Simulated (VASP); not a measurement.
# Cl (I4/mmm) in VASP: single point with PBE

Aim: the single point of Cl with PBE.

All numbers are computed with VASP 6.6.1; they aren't measurements. Logs are shortened: lines on timing, memory, paths and dates and some standing lists are left out, and cuts for length are marked.

**1. The cell of the first run**

Symmetry: I4/mmm, No. 139, tetragonal system. Conventional cell: a = 2.576 Å, b = 2.576 Å, c = 7.221 Å, α = 90.00°, β = 90.00°, γ = 90.00°. Within 3.4 Å of Cl (site symmetry 4/mmm) lie 4 Cl at 2.58 Å.

**2. Single point, PBE (I replaced by Cl, lengths x 0.840, strained)**

INCAR reads:

```
SYSTEM = Cl
ALGO = Normal ; EDIFF = 1E-7
ENCUT = 520 ; GGA = PE
ISIF = 2 ; ISMEAR = 0
LASPH = .True. ; LCHARG = .True.
LELF = .True. ; LREAL = .False.
LVHAR = .True. ; LWAVE = .False.
NBANDS = 10 ; NELM = 80
PREC = Accurate ; SIGMA = 0.1
```

KPOINTS reads:

```
k-points
0
Gamma
  22 22 22
  0 0 0
```

POSCAR reads:

```
Cl
1.0
   -1.2878014315      1.2878014315      3.6106151712
    1.2878014315     -1.2878014315      3.6106151712
    1.2878014315      1.2878014315     -3.6106151712
Cl
1
Direct
    0.0000000000      0.0000000000      0.0000000000
```

Potentials or basis: VASP PAW PBE potentials, release 64 (Cl).

The run is started by

```sh
$ cat potpaw_PBE.64/Cl/POTCAR > POTCAR
$ mpirun -np 1 vasp_std > vasp.out
```

OUTCAR:

```text
SYSTEM = Cl
   EDIFF = 1E-7
   ENCUT = 520
   GGA = PE
   ISIF = 2
   ISMEAR = 0
   LASPH = .True.
   LREAL = .False.
   NELM = 80
   PREC = Accurate

 ion  position               nearest neighbor table
   1  0.000  0.000  0.000-

  LATTYP: Found a body centered tetragonal cell.
 ALAT       =     2.5756028630
 C/A-ratio  =     2.8037048903

  Lattice vectors:

 A1 = (  -1.2878014315,   1.2878014315,   3.6106151712)
 A2 = (   1.2878014315,  -1.2878014315,   3.6106151712)
 A3 = (   1.2878014315,   1.2878014315,  -3.6106151712)

Analysis of symmetry for initial positions (statically):
=====================================================================
 Subroutine PRICEL returns:
 Original cell was already a primitive cell.

 Routine SETGRP: Setting up the symmetry group for a
 body centered tetragonal supercell.

 Subroutine GETGRP returns: Found 16 space group operations
 (whereof 16 operations were pure point group operations)
 out of a pool of 16 trial point group operations.

The static configuration has the point symmetry D_4h.

Analysis of symmetry for dynamics (positions and initial velocities):
=====================================================================
 Subroutine PRICEL returns:
 Original cell was already a primitive cell.

 Routine SETGRP: Setting up the symmetry group for a
 body centered tetragonal supercell.

 Subroutine GETGRP returns: Found 16 space group operations
 (whereof 16 operations were pure point group operations)
 out of a pool of 16 trial point group operations.

The dynamic configuration has the point symmetry D_4h.

 Subroutine INISYM returns: Found 16 space group operations
 (whereof 16 operations are pure point group operations),
 and found     1 'primitive' translations

----------------------------------------------------------------------------------------

                                     Primitive cell

  volume of cell :      23.9518

  direct lattice vectors                    reciprocal lattice vectors
    -1.287801431  1.287801431  3.610615171     0.000000000  0.388258615  0.138480557
     1.287801431 -1.287801431  3.610615171     0.388258615  0.000000000  0.138480557
     1.287801431  1.287801431 -3.610615171     0.388258615  0.388258615  0.000000000

  length of vectors
     4.043934590  4.043934590  4.043934590     0.412215498  0.412215498  0.549080599

  position of ions in fractional coordinates (direct lattice)
     0.000000000  0.000000000  0.000000000

  ion indices of the primitive-cell ions
   primitive index   ion index
                 1           1

----------------------------------------------------------------------------------------

 KPOINTS: k-points

Automatic generation of k-mesh.
 Grid dimensions read from file:
 generate k-points for:   22   22   22

 Generating k-lattice:

  Cartesian coordinates                     Fractional coordinates (reciprocal lattice)
     0.000000000  0.017648119  0.006294571     0.045454545  0.000000000  0.000000000
     0.017648119  0.000000000  0.006294571     0.000000000  0.045454545  0.000000000
     0.017648119  0.017648119  0.000000000     0.000000000  0.000000000  0.045454545

  Length of vectors
     0.018737068  0.018737068  0.024958209

  Shift w.r.t. Gamma in fractional coordinates (k-lattice)
     0.000000000  0.000000000  0.000000000

 Subroutine IBZKPT returns following result:
 ===========================================

 Found    834 irreducible k-points:

 Following reciprocal coordinates:
            Coordinates               Weight
  0.000000  0.000000  0.000000      1.000000
  0.045455  0.000000  0.000000      8.000000
  0.090909  0.000000  0.000000      8.000000
  0.136364  0.000000  0.000000      8.000000
  0.181818  0.000000  0.000000      8.000000
  0.227273  0.000000  0.000000      8.000000
[... 16 lines left out ...]
  0.500000  0.045455  0.000000     16.000000
 -0.454545  0.045455  0.000000     16.000000
 [... further k-points ...]
   k-points           NKPTS =    834   k-points in BZ     NKDIM =    834   number of bands    NBANDS=     10
   number of dos      NEDOS =    301   number of ions     NIONS =      1
   total plane-waves  NPLWV =  27000
   dimension x,y,z NGX =    30 NGY =   30 NGZ =   30
   dimension x,y,z NGXF=    60 NGYF=   60 NGZF=   60
   ions per type =               1
   NGX,Y,Z   is equivalent  to a cutoff of  12.33, 12.33, 12.33 a.u.
   NGXF,Y,Z  is equivalent  to a cutoff of  24.67, 24.67, 24.67 a.u.
 SYSTEM =  Cl
   PREC   = accura    normal or accurate (medium, high low for compatibility)
   ISTART =      0    job   : 0-new  1-cont  2-samecut
   ICHARG =      2    charge: 1-file 2-atom 10-const
   ISPIN  =      1    spin polarized calculation?
   LNONCOLLINEAR =      F non collinear calculations
   LSORBIT =      F    spin-orbit coupling
   LASPH  =      T    aspherical Exc in radial PAW
   ENCUT  =  520.0 eV  38.22 Ry    6.18 a.u.   7.52  7.52  7.52*2*pi/ulx,y,z
   NELM   =     80;   NELMIN=  2; NELMDL= -5     # of ELM steps
   EDIFF  = 0.1E-06   stopping-criterion for ELM
   LREAL  =      F    real-space projection
   EDIFFG = 0.1E-05   stopping-criterion for IOM
   NSW    =      0    number of steps for IOM
   IBRION =     -1    ionic relax: 0-MD 1-quasi-New 2-CG
   NFREE  =      0    steps in history (QN), initial steepest desc. (CG)
   ISIF   =      2    stress and relaxation
   ISYM   =      2    0-nonsym 1-usesym 2-fastsym
   POTIM  = 0.5000    time-step for ionic-motion
   TEBEG  =    0.0;   TEEND  =   0.0 temperature during run
   PSTRESS=    0.0 pullay stress
   NELECT =       7.0000    total number of electrons
   NUPDOWN=      -1.0000    fix difference up-down
   EMIN   =  10.00;   EMAX   =-10.00  energy-range for DOS
   EFERMI =   0.00;   METHOD = LEGACY
   ISMEAR =     0;   SIGMA  =   0.10  broadening in eV -4-tet -1-fermi 0-gaus
   EFERMI_NEDOS =   21; number of points for ismear=-14 and -15
   IALGO  =     38    algorithm
   IMIX   =      4    mixing-type and parameters
     AMIX     =   0.40;   BMIX     =  1.00
     AMIX_MAG =   1.60;   BMIX_MAG =  1.00
  volume/ion in A,a.u.               =      23.95       161.64
  Fermi-wavevector in a.u.,A,eV,Ry     =   1.086412  2.053021 16.058831  1.180291
  Thomas-Fermi vector in A             =   2.222548
   LORBIT       =      0    0 simple, 1 ext, 2 COOP (PROOUT), +10 PAW based schemes
   GGA     = PE    functional components
   LHFCALC =     F    Hartree Fock is set to
   AEXX    =    0.0000 exact exchange contribution
   IVDW    =     0    specifies the selected vdW correction
   LEPSILON=     F    determine dielectric tensor
   LRPA    =     F    only Hartree local field effects (RPA)
 non-spin polarized calculation
 Gauss-broadening in eV      SIGMA  =   0.10
  energy-cutoff  :      520.00
  volume of cell :       23.95
 maximum number of plane-waves:       657
   NGX = 15   NGY = 15   NGZ = 15

 number of electron       7.0000000 magnetization

 Free energy of the ion-electron system (eV)
  ---------------------------------------------------
  ext. energy  EPLUGINS =         0.00000000
  ---------------------------------------------------
  free energy    TOTEN  =        -1.45608402 eV

  energy without entropy =       -1.45312916  energy(sigma->0) =       -1.45460659

 E-fermi :   1.6698     XC(G=0):  -8.6284

 val. band max:        1.6648568074   @ k =  -0.3636  -0.3636   0.2727
 cond. band min:       1.6722687808   @ k =  -0.1364  -0.2273   0.1364
 fundamental gap:      0.0074119735
 Fermi energy:         1.6698149584

 k-point     1 :       0.0000    0.0000    0.0000
  band No.  band energies     occupation
      1     -15.2438      2.00000
      2      -1.5153      2.00000
      3       2.5423      0.00000
      4       2.5423      0.00000
      5       7.5347      0.00000
      6      12.1764      0.00000
      7      13.7104      0.00000
      8      19.7692      0.00000
      9      19.7692      0.00000
     10      20.8508      0.00000

 k-point     2 :       0.0455    0.0000    0.0000
  band No.  band energies     occupation
      1     -15.2121      2.00000
      2      -1.5018      2.00000
      3       2.3110      0.00000
      4       2.5594      0.00000
      5       7.6049      0.00000
      6      12.3401      0.00000
      7      13.8621      0.00000
      8      18.8528      0.00000
      9      19.8068      0.00000
     10      21.5443      0.00000

 k-point     3 :       0.0909    0.0000    0.0000
  band No.  band energies     occupation
      1     -15.1178      2.00000
      2      -1.4615      2.00000
      3       1.6905      0.77002
      4       2.6098      0.00000
      5       7.8082      0.00000
      6      12.6895      0.00000
      7      14.3847      0.00000
      8      17.5017      0.00000
      9      19.9183      0.00000
     10      22.2721      0.00000

 k-point     4 :       0.1364    0.0000    0.0000
  band No.  band energies     occupation
      1     -14.9638      2.00000
      2      -1.3951      2.00000
      3       0.8295      2.00000
      4       2.6909      0.00000
      5       8.1296      0.00000
      6      13.0230      0.00000
      7      15.3057      0.00000
      8      16.1787      0.00000
      9      20.0995      0.00000
     10      22.7653      0.00000
[... 222 lines left out ...]
 k-point    22 :       0.4545    0.0455    0.0000
  band No.  band energies     occupation
      1     -13.1368      2.00000
      2      -4.7078      2.00000
      3      -0.5620      2.00000
      4       3.2964      0.00000
      5       9.1333      0.00000
      6      14.9044      0.00000
      7      15.2212      0.00000
      8      16.9977      0.00000
      9      17.9001      0.00000
     10      21.7054      0.00000

 k-point    23 :       0.5000    0.0455    0.0000
  band No.  band energies     occupation
      1     -13.0760      2.00000
      2      -4.8369      2.00000
      3      -0.5129      2.00000
      4       3.3211      0.00000
      5       9.0531      0.00000
      6      14.9916      0.00000
      7      15.3533      0.00000
      8      16.8079      0.00000
      9      17.7831      0.00000
     10      21.7391      0.00000

 k-point    24 :      -0.4545    0.0455    0.0000
  band No.  band energies     occupation
      1     -13.1423      2.00000
      2      -4.7027      2.00000
      3      -0.5204      2.00000
      4       3.2981      0.00000
      5       9.1475      0.00000
      6      14.1748      0.00000
      7      15.3103      0.00000
      8      17.4207      0.00000
      9      18.1330      0.00000
     10      21.6604      0.00000

 [... further k-points ...]

------------------------ aborting loop because EDIFF is reached ----------------------------------------

  FORCE on cell =-STRESS in cart. coord.  units (eV):
  Direction    XX          YY          ZZ          XY          YZ          ZX
  --------------------------------------------------------------------------------------
  -------------------------------------------------------------------------------------
  Total        0.4407159      0.4407159      0.1404566      0.0000000      0.0000000      0.0000000
  in kB       29.4801940     29.4801940      9.3953669      0.0000000      0.0000000      0.0000000
  external PRESSURE =      22.7852516 kB  Pullay stress =       0.0000000 kB

 VOLUME and BASIS-vectors are now :
 -----------------------------------------------------------------------------
  energy-cutoff  :      520.00
  volume of cell :       23.95
      direct lattice vectors                 reciprocal lattice vectors
    -1.287801431  1.287801431  3.610615171     0.000000000  0.388258615  0.138480557
     1.287801431 -1.287801431  3.610615171     0.388258615  0.000000000  0.138480557
     1.287801431  1.287801431 -3.610615171     0.388258615  0.388258615  0.000000000

 POSITION                                       TOTAL-FORCE (eV/Angst)
 -----------------------------------------------------------------------------------
      0.00000      0.00000      0.00000        -0.000000     -0.000000     -0.000000
 -----------------------------------------------------------------------------------
    total drift:                                0.000000     -0.000000      0.000000

  FREE ENERGIE OF THE ION-ELECTRON SYSTEM (eV)
  ---------------------------------------------------
  free  energy   TOTEN  =        -1.4560840154 eV

  energy  without entropy=       -1.4531291601  energy(sigma->0) =       -1.45460659
```

It took 2.1 min on 1 thread of AMD EPYC 9R45 (Zen 5), shared host; peak memory 0.26 GiB.

What came out:

| Item | Value |
| --- | --- |
| Free energy | -1.4561 eV |
| Pressure | 2.3 GPa |
| Band gap on the k mesh | zero (an odd number of electrons rules out a gap without spin polarisation) |

Caveat: the cell differs from its parent crystal (I replaced by Cl, lengths x 0.840, strained); an odd number of electrons without spin polarisation forces a metal; a magnetic or distorted state may lie lower.
